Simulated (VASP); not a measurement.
# Be (P6_3/mmc) in VASP: single point with HSE06

Aim: the single point of Be with HSE06.

All numbers are computed with VASP 6.6.1; they aren't measurements. Logs are shortened: lines on timing, memory, paths and dates and some standing lists are left out, and cuts for length are marked.

**1. The cell of the first run**

It takes space group P6_3/mmc (No. 194, hexagonal). Conventional cell: a = 2.285 Å, b = 2.285 Å, c = 3.584 Å, α = 90.00°, β = 90.00°, γ = 120.00°. Within 2.9 Å of Be (site symmetry -6m2) lie 12 Be at 2.23 to 2.29 Å.

**2. Single point, HSE06**

File POSCAR:

```
Be
1.0
    2.2853000000      0.0000000000      0.0000000000
   -1.1426500000      1.9791278553      0.0000000000
    0.0000000000      0.0000000000      3.5842000000
Be
2
Direct
    0.6666666667      0.3333333333      0.7500000000
    0.3333333333      0.6666666667      0.2500000000
```

File INCAR.step1:

```
PREC     = Accurate       # precision mode
ENCUT    = 520            # plane-wave cutoff, eV
EDIFF    = 1E-5           # SCF threshold, eV
ISMEAR   = 0              # smearing method
SIGMA    = 0.1            # smearing width, eV
LREAL    = F              # projectors in reciprocal space
LASPH    = T              # aspherical terms in the spheres
NELM     = 100            # most SCF steps
ALGO     = Normal         # electronic algorithm
ISIF     = 2              # what is computed and relaxed
LWAVE    = T              # write WAVECAR
LCHARG   = F              # write CHGCAR
GGA      = PE             # functional
NBANDS   = 9              # bands
```

File INCAR.step2:

```
PREC     = Accurate       # precision mode
ENCUT    = 520            # plane-wave cutoff, eV
EDIFF    = 1E-7           # SCF threshold, eV
ISMEAR   = 0              # smearing method
SIGMA    = 0.1            # smearing width, eV
LREAL    = F              # projectors in reciprocal space
LASPH    = T              # aspherical terms in the spheres
NELM     = 100            # most SCF steps
ALGO     = Normal         # electronic algorithm
ISIF     = 2              # what is computed and relaxed
LWAVE    = F              # write WAVECAR
LCHARG   = F              # write CHGCAR
GGA      = PE             # functional
LHFCALC  = T              # exact exchange
HFSCREEN = 0.2079         # screening, 1/A
PRECFOCK = Normal       
ISTART   = 1            
NBANDS   = 9              # bands
```

File KPOINTS:

```
Automatic mesh
0
Gamma
  8 8 5
```

Potentials or basis: VASP PAW PBE potentials, release 64 (Be).

Command:

```
cat potpaw_PBE.64/Be/POTCAR > POTCAR
cp INCAR.step1 INCAR
mpirun -np 1 vasp_std > vasp.out
cp INCAR.step2 INCAR
mpirun -np 1 vasp_std > vasp.out
```

OUTCAR:

```text
PREC = Accurate
   ENCUT = 520
   EDIFF = 1E-7
   ISMEAR = 0
   LREAL = F
   LASPH = T
   NELM = 100
   ISIF = 2
   GGA = PE
   LHFCALC = T
   HFSCREEN = 0.2079
   PRECFOCK = Normal
   ISTART = 1

 ion  position               nearest neighbor table
   1  0.667  0.333  0.750-   2 2.23   2 2.23   2 2.23   2 2.23   2 2.23   2 2.23
   2  0.333  0.667  0.250-   1 2.23   1 2.23   1 2.23   1 2.23   1 2.23   1 2.23

  LATTYP: Found a hexagonal cell.
 ALAT       =     2.2853000000
 C/A-ratio  =     1.5683717674

  Lattice vectors:

 A1 = (   2.2853000000,   0.0000000000,   0.0000000000)
 A2 = (  -1.1426500000,   1.9791278553,   0.0000000000)
 A3 = (   0.0000000000,   0.0000000000,   3.5842000000)

Analysis of symmetry for initial positions (statically):
=====================================================================
 Subroutine PRICEL returns:
 Original cell was already a primitive cell.

 Routine SETGRP: Setting up the symmetry group for a
 hexagonal supercell.

 Subroutine GETGRP returns: Found 24 space group operations
 (whereof 12 operations were pure point group operations)
 out of a pool of 24 trial point group operations.

The static configuration has the point symmetry D_3d.
 The point group associated with its full space group is D_6h.

Analysis of symmetry for dynamics (positions and initial velocities):
=====================================================================
 Subroutine PRICEL returns:
 Original cell was already a primitive cell.

 Routine SETGRP: Setting up the symmetry group for a
 hexagonal supercell.

 Subroutine GETGRP returns: Found 24 space group operations
 (whereof 12 operations were pure point group operations)
 out of a pool of 24 trial point group operations.

The dynamic configuration has the point symmetry D_3d.
 The point group associated with its full space group is D_6h.

 Subroutine INISYM returns: Found 24 space group operations
 (whereof 12 operations are pure point group operations),
 and found     1 'primitive' translations

----------------------------------------------------------------------------------------

                                     Primitive cell

  volume of cell :      16.2110

  direct lattice vectors                    reciprocal lattice vectors
     2.285300000  0.000000000  0.000000000     0.437579311  0.252636533  0.000000000
    -1.142650000  1.979127855  0.000000000     0.000000000  0.505273066  0.000000000
     0.000000000  0.000000000  3.584200000     0.000000000  0.000000000  0.279002288

  length of vectors
     2.285300000  2.285300000  3.584200000     0.505273066  0.505273066  0.279002288

  position of ions in fractional coordinates (direct lattice)
     0.666666667  0.333333333  0.750000000
     0.333333333  0.666666667  0.250000000

  ion indices of the primitive-cell ions
   primitive index   ion index
                 1           1
                 2           2

----------------------------------------------------------------------------------------

 KPOINTS: Automatic mesh

Automatic generation of k-mesh.
 Grid dimensions read from file:
 generate k-points for:    8    8    5

 Generating k-lattice:

  Cartesian coordinates                     Fractional coordinates (reciprocal lattice)
     0.054697414  0.031579567  0.000000000     0.125000000  0.000000000  0.000000000
     0.000000000  0.063159133  0.000000000     0.000000000  0.125000000  0.000000000
     0.000000000  0.000000000  0.055800458     0.000000000  0.000000000  0.200000000

  Length of vectors
     0.063159133  0.063159133  0.055800458

  Shift w.r.t. Gamma in fractional coordinates (k-lattice)
     0.000000000  0.000000000  0.000000000

 Subroutine IBZKPT returns following result:
 ===========================================

 Found     30 irreducible k-points:

 Following reciprocal coordinates:
            Coordinates               Weight
  0.000000  0.000000  0.000000      1.000000
  0.125000 -0.000000  0.000000      6.000000
  0.250000 -0.000000  0.000000      6.000000
  0.375000  0.000000  0.000000      6.000000
  0.500000 -0.000000  0.000000      3.000000
  0.125000  0.125000  0.000000      6.000000
[... 16 lines left out ...]
  0.250000 -0.000000  0.400000     12.000000
  0.375000  0.000000  0.400000     12.000000
 [... further k-points ...]
   k-points           NKPTS =     30   k-points in BZ     NKDIM =    320   number of bands    NBANDS=      9
   number of dos      NEDOS =    301   number of ions     NIONS =      2
   total plane-waves  NPLWV =   9072
   dimension x,y,z NGX =    18 NGY =   18 NGZ =   28
   dimension x,y,z NGXF=    36 NGYF=   36 NGZF=   56
   ions per type =               2
   NGX,Y,Z   is equivalent  to a cutoff of  13.09, 13.09, 12.99 a.u.
   NGXF,Y,Z  is equivalent  to a cutoff of  26.19, 26.19, 25.97 a.u.
 SYSTEM =  unknown system
   PREC   = accura    normal or accurate (medium, high low for compatibility)
   ISTART =      1    job   : 0-new  1-cont  2-samecut
   ICHARG =      0    charge: 1-file 2-atom 10-const
   ISPIN  =      1    spin polarized calculation?
   LNONCOLLINEAR =      F non collinear calculations
   LSORBIT =      F    spin-orbit coupling
   LASPH  =      T    aspherical Exc in radial PAW
   ENCUT  =  520.0 eV  38.22 Ry    6.18 a.u.   4.25  4.25  6.66*2*pi/ulx,y,z
   NELM   =    100;   NELMIN=  2; NELMDL=  0     # of ELM steps
   EDIFF  = 0.1E-06   stopping-criterion for ELM
   LREAL  =      F    real-space projection
   EDIFFG = 0.1E-05   stopping-criterion for IOM
   NSW    =      0    number of steps for IOM
   IBRION =     -1    ionic relax: 0-MD 1-quasi-New 2-CG
   NFREE  =      0    steps in history (QN), initial steepest desc. (CG)
   ISIF   =      2    stress and relaxation
   ISYM   =      3    0-nonsym 1-usesym 2-fastsym
   POTIM  = 0.5000    time-step for ionic-motion
   TEBEG  =    0.0;   TEEND  =   0.0 temperature during run
   PSTRESS=    0.0 pullay stress
   NELECT =       4.0000    total number of electrons
   NUPDOWN=      -1.0000    fix difference up-down
   EMIN   =  10.00;   EMAX   =-10.00  energy-range for DOS
   EFERMI =   0.00;   METHOD = LEGACY
   ISMEAR =     0;   SIGMA  =   0.10  broadening in eV -4-tet -1-fermi 0-gaus
   EFERMI_NEDOS =   21; number of points for ismear=-14 and -15
   IALGO  =     38    algorithm
   IMIX   =      1    mixing-type and parameters
     AMIX     =   0.40;   BMIX     =  1.00
     AMIX_MAG =   1.60;   BMIX_MAG =  1.00
  volume/ion in A,a.u.               =       8.11        54.70
  Fermi-wavevector in a.u.,A,eV,Ry     =   1.026814  1.940397 14.345258  1.054347
  Thomas-Fermi vector in A             =   2.160726
   LORBIT       =      0    0 simple, 1 ext, 2 COOP (PROOUT), +10 PAW based schemes
   GGA     = PE    functional components
   LHFCALC =     T    Hartree Fock is set to
   PRECFOCK=normal    Normal, Fast or Accurate (Low or Medium for compatibility)
   ENCUT4O =  -1.0   cutoff for four orbital integrals eV
   NKREDX  =     1    reduce k-point grid by
   NKREDY  =     1    reduce k-point grid by
   NKREDZ  =     1    reduce k-point grid by
   AEXX    =    0.2500 exact exchange contribution
   HFSCREEN=    0.2079 screening length (either q_TF or 0.3 A-1)
   HFSCREENC=   0.2079 screening length for correlation (either q_TF or 0.3 A-1)
   ENCUTFOCK=  -1.0 apply spherical cutoff to Coloumb kernel
   IVDW    =     0    specifies the selected vdW correction
   LEPSILON=     F    determine dielectric tensor
   LRPA    =     F    only Hartree local field effects (RPA)
 non-spin polarized calculation
 Gauss-broadening in eV      SIGMA  =   0.10
  energy-cutoff  :      520.00
  volume of cell :       16.21
 maximum number of plane-waves:       451
 NGX is ok and might be reduce to    18

 number of electron       4.0000000 magnetization

 Free energy of the ion-electron system (eV)
  ---------------------------------------------------
  ext. energy  EPLUGINS =         0.00000000
  ---------------------------------------------------
  free energy    TOTEN  =        -7.58575984 eV

  energy without entropy =       -7.58242850  energy(sigma->0) =       -7.58409417

 E-fermi :   7.6467     XC(G=0):  -8.6565

 val. band max:        6.4379361165   @ k =   0.2500   0.1250   0.0000
 cond. band min:       7.6800635528   @ k =   0.3750   0.2500   0.4000
 fundamental gap:      1.2421274363
 Fermi energy:         7.6466954925

 k-point     1 :       0.0000    0.0000    0.0000
  band No.  band energies     occupation
      1      -6.0417      2.00000
      2       1.8331      2.00000
      3       8.1987      0.00000
      4      23.7419      0.00000
      5      23.7419      0.00000
      6      26.6181      0.00000
      7      26.6181      0.00000
      8      28.8947      0.00000
      9      34.6854      0.00000

 k-point     2 :       0.1250   -0.0000    0.0000
  band No.  band energies     occupation
      1      -5.5386      2.00000
      2       2.4932      2.00000
      3       8.3317      0.00000
      4      20.5406      0.00000
      5      21.7206      0.00000
      6      26.5313      0.00000
      7      27.2701      0.00000
      8      27.8522      0.00000
      9      30.5640      0.00000

 k-point     3 :       0.2500   -0.0000    0.0000
  band No.  band energies     occupation
      1      -4.0234      2.00000
      2       4.4778      2.00000
      3       8.3888      0.00000
      4      15.5304      0.00000
      5      19.2177      0.00000
      6      23.6493      0.00000
      7      24.2403      0.00000
      8      26.3873      0.00000
      9      27.4086      0.00000
[... 229 lines left out ...]
 k-point    23 :       0.2500   -0.0000    0.4000
  band No.  band energies     occupation
      1      -2.4433      2.00000
      2      -0.4593      2.00000
      3      14.9642      0.00000
      4      16.8718      0.00000
      5      19.6076      0.00000
      6      20.8863      0.00000
      7      22.8009      0.00000
      8      22.8377      0.00000
      9      29.1129      0.00000

 k-point    24 :       0.3750    0.0000    0.4000
  band No.  band energies     occupation
      1       0.0055      2.00000
      2       1.8551      2.00000
      3      10.5383      0.00000
      4      12.3480      0.00000
      5      19.3051      0.00000
      6      20.0577      0.00000
      7      21.3449      0.00000
      8      23.6330      0.00000
      9      27.3162      0.00000

 [... further k-points ...]

------------------------ aborting loop because EDIFF is reached ----------------------------------------

  FORCE on cell =-STRESS in cart. coord.  units (eV):
  Direction    XX          YY          ZZ          XY          YZ          ZX
  --------------------------------------------------------------------------------------
  -------------------------------------------------------------------------------------
  Total       -0.4641029     -0.4641029     -0.1126079      0.0000000      0.0000000      0.0000000
  in kB      -45.8686068    -45.8686068    -11.1293593      0.0000000      0.0000000      0.0000000
  external PRESSURE =     -34.2888576 kB  Pullay stress =       0.0000000 kB

 VOLUME and BASIS-vectors are now :
 -----------------------------------------------------------------------------
  energy-cutoff  :      520.00
  volume of cell :       16.21
      direct lattice vectors                 reciprocal lattice vectors
     2.285300000  0.000000000  0.000000000     0.437579311  0.252636533  0.000000000
    -1.142650000  1.979127855  0.000000000     0.000000000  0.505273066  0.000000000
     0.000000000  0.000000000  3.584200000     0.000000000  0.000000000  0.279002288

 POSITION                                       TOTAL-FORCE (eV/Angst)
 -----------------------------------------------------------------------------------
      1.14265      0.65971      2.68815        -0.000000      0.000000      0.000000
     -0.00000      1.31942      0.89605         0.000000     -0.000000     -0.000000
 -----------------------------------------------------------------------------------
    total drift:                               -0.000000      0.000000     -0.000000

  FREE ENERGIE OF THE ION-ELECTRON SYSTEM (eV)
  ---------------------------------------------------
  free  energy   TOTEN  =        -7.5857598426 eV

  energy  without entropy=       -7.5824284956  energy(sigma->0) =       -7.58409417
```

Wall time 2.5 min (1 thread of Intel Xeon 6975P-C (Granite Rapids), shared host); peak memory 0.22 GiB.

What came out:

| Quantity | Value |
| --- | --- |
| Free energy | -7.5858 eV |
| Pressure | -3.4 GPa |
| Band gap on the k mesh | zero (bands 2 and 3 overlap by 0.03 eV) |

Stress tensor (GPa, compression positive):
```
-4.59  0.00  0.00
 0.00 -4.59  0.00
 0.00  0.00 -1.11
```

Caveat: the k points lie up to 0.40 Å⁻¹ apart; the PAW data sets were made with another functional, which shifts forces and pressure a little.

The gap in the log of VASP goes by the Fermi energy; the results here count the filled bands.